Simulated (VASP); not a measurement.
WCl3F2:

```
W Cl F
1.0
     3.69578    0.00000    0.00000
     0.00000    3.69578    0.00000
     0.00000    0.00000    8.04355
W Cl F
1 3 2
Direct
  0.50000 0.50000 0.62362
  0.50000 0.00000 0.99831
  0.00000 0.50000 0.99831
  0.00000 0.00000 0.37926
  0.50000 0.50000 0.26656
  0.00000 0.00000 0.73394
```

The cell was generated, and may not be a known phase.

| Item | Value |
| --- | --- |
| Program | VASP 6.6.1 |
| Task | relaxation of cell and atoms |
| Functional | PBE |
| Potentials or basis | VASP PAW PBE potentials, release 64 (W_sv, Cl, F) |
| Cutoff | 600 eV |
| k mesh | 3 × 3 × 2 |
| Occupations | gaussian, width 0.15 eV |
| Spin | no spin polarisation |

At the start: pressure -10.1 GPa; volume 18.31 Å³/atom.

Q: Where does the relaxation end?

A: Over 36 steps the energy falls by 791.6 meV/atom and the volume is 19.08 Å³/atom (+4.2 %); space group P4mm (No. 99, to 0.1 Å) before and after.

Step by step:
```tsv
step	energy change (eV)	largest force (eV/Å)	pressure (GPa)	volume (Å³)
1	0.0000	2.2770	-10.13	109.86
2	-1.4584	2.9791	-1.67	92.46
3	-1.6561	3.2620	8.21	84.26
4	-2.4173	2.0258	18.34	81.96
5	-2.4187	2.0070	17.74	82.04
6	-3.0061	4.0910	14.68	89.36
7	-3.0125	3.4822	14.63	88.77
8	-3.7281	1.0747	0.45	100.10
9	-3.7510	1.8198	-2.40	103.70
10	-3.7522	1.7083	-1.97	103.11
11	-3.9072	1.3241	-1.96	104.49
12	-4.2369	1.3354	-1.01	108.43
13	-3.7558	8.6363	5.68	115.48
14	-4.2406	3.4389	0.99	110.38
15	-4.2992	3.0703	0.57	111.08
16	-4.4250	2.0929	-0.44	113.11
17	-4.4685	1.3104	-1.60	116.90
18	-4.4839	1.2564	-1.27	115.57
19	-4.5107	1.2129	-1.34	115.08
20	-4.5764	1.0628	-1.49	113.62
21	-4.6407	0.6796	-1.54	110.69
22	-4.6426	0.6838	-1.51	110.11
23	-4.6647	0.4381	-0.38	108.93
24	-4.6707	0.3083	0.66	107.94
25	-4.6813	0.2446	0.67	107.94
26	-4.6933	0.4431	0.76	107.94
27	-4.7057	0.3179	0.85	108.66
28	-4.7248	0.3951	1.21	110.82
29	-4.7351	0.2323	0.38	112.31
30	-4.7378	0.3968	-0.35	113.71
31	-4.7420	0.2682	-0.42	114.54
32	-4.7443	0.2042	-0.50	115.57
33	-4.7468	0.1886	-0.09	115.08
34	-4.7476	0.2707	0.26	114.68
35	-4.7491	0.1178	0.21	114.56
36	-4.7495	0.0734	0.17	114.46
```

Final structure:
```yaml
crystal:
  lattice:
    - [3.44332, 0.00000, 0.00000]
    - [0.00000, 3.44332, 0.00000]
    - [0.00000, 0.00000, 9.65357]
  atoms:
    - { symbol: W, position: [0.50000, 0.50000, 0.52401] }
    - { symbol: Cl, position: [0.50000, 0.00000, 0.00424] }
    - { symbol: Cl, position: [0.00000, 0.50000, 0.00424] }
    - { symbol: Cl, position: [0.00000, 0.00000, 0.44274] }
    - { symbol: F, position: [0.50000, 0.50000, 0.32579] }
    - { symbol: F, position: [0.00000, 0.00000, 0.69898] }
```

Caveat: the k points lie up to 0.61 Å⁻¹ apart in the final cell, too coarse for converged energies and pressures of a metal; a cell axis changed by over 15 % at a fixed basis, so the end point is rough; this functional lacks dispersion, which binds layers or chains, so the pressure and a relaxed spacing across them are unreliable; an odd number of electrons without spin polarisation forces a metal; a magnetic or distorted state may lie lower; the relaxation stopped at a loose force limit of 0.08 eV/Å, so its end isn't a converged minimum.

Timing: the PBE cell relaxation behind this (6 atoms in its input) needed 15 min of wall time on one MPI rank of Intel Xeon (Emerald Rapids). Command: `mpirun -np 1 vasp_std > vasp.out`. The host was shared with other jobs.
